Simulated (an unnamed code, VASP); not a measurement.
One calculation of KTaO3, two programs

The input POSCAR:

```
KTaO3
1.0
    3.9901692040      0.0000000000      0.0000000000
    0.0000000000      4.0699725881      0.0000000000
    0.0000000000      0.0000000000      3.9901692040
K Ta O
1 1 3
Direct
    0.0000000000      0.0000000000      0.0000000000
    0.5000000000      0.5000000000      0.5000000000
    0.0000000000      0.5000000000      0.5000000000
    0.5000000000      0.5000000000      0.0000000000
    0.5000000000      0.0000000000      0.5000000000
```

Contents of INCAR.step1:

```
PREC = Accurate
ENCUT = 520
ISMEAR = 0
SIGMA = 0.05
LREAL = False
LASPH = True
NELM = 100
NBANDS = 27
GGA = PE
ALGO = Normal
EDIFF = 1E-4
LWAVE = True
LCHARG = False
```

The input INCAR.step2:

```
PREC = Accurate
ENCUT = 520
EDIFF = 1E-6
ISMEAR = 0
SIGMA = 0.05
LREAL = False
LASPH = True
NELM = 100
ALGO = Normal
ISIF = 2
LWAVE = False
LCHARG = False
METAGGA = R2SCAN
LMIXTAU = True
NBANDS = 27
ISTART = 1
```

The input KPOINTS:

```
Automatic mesh
0
Gamma
  6 6 6
```

Input for the unnamed code:

```yaml
crystal:
  lattice:
    - [3.990169204, 0.0, 0.0]
    - [0.0, 4.0699725881, 0.0]
    - [0.0, 0.0, 3.990169204]
  atoms:
    - { symbol: K, position: [0.0, 0.0, 0.0] }
    - { symbol: Ta, position: [0.5, 0.5, 0.5] }
    - { symbol: O, position: [0.0, 0.5, 0.5] }
    - { symbol: O, position: [0.5, 0.5, 0.0] }
    - { symbol: O, position: [0.5, 0.0, 0.5] }
basis:
  ecutwfc: 500
  ecutrho_ratio: 4
kpoints:
  mp_grid: { grid: [6, 6, 6] }
hamiltonian:
  xc: r2scan
scf:
  occupations: { method: gaussian, width: 0.05 }
output:
  forces: true
  stress: true
  eigenvalues: true
```

Change from the starting cell: strain e2 = +0.02, atoms carried along.

Alike in both runs: task single point; functional r2SCAN; k mesh 6 × 6 × 6; occupations gaussian, width 0.05 eV; no spin polarisation.

|  | VASP | unnamed code |
| --- | --- | --- |
| version | VASP 6.6.1 | unnamed code |
| potentials or method | VASP PAW PBE potentials, release 64 (K_sv, Ta_pv, O) | scalar-relativistic, plane waves, PAW |
| plane-wave cutoff (eV) | 520 | 500 |
| valence electrons in the cell | 38 | 40 |

|  | VASP | unnamed code | unnamed code less VASP |
| --- | --- | --- | --- |
| gap on the k mesh at the Fermi level (eV) | 2.52 | 2.55 | +0.029 |
| least direct gap on the mesh (eV) | 3.18 | 3.19 | +0.018 |
| pressure (GPa) | -3.0 | -3.8 | -0.83 |
| traceless stress, the component that is largest in VASP (GPa) | -4.56 | -4.49 | +0.071 |

VASP's potentials were made for PBE, not for r2SCAN. VASP's potentials hold 38 valence electrons a cell and the unnamed code's 40, so a difference there can come from the potentials and not from the codes.

Neither program's run includes spin-orbit coupling.

How long it took:

|  | unnamed code | VASP |
| --- | --- | --- |
| wall time | 2.9 s | not given |
| run on | 4 threads | 1 core |
| processor | Arm Neoverse V1 | Intel Xeon Platinum 8488C (Sapphire Rapids) |
| launch command | `dft run input.yaml --threads 4 --pin off --max-ram 7168MiB --backend cpu --events-out ev --progress --plain --runs-dir out` | `mpirun -np 1 vasp_std > vasp.out` |

Each run was timed once on a host shared with other jobs, which can slow it. A time includes anything else that the run computed. The unnamed code was a development build.
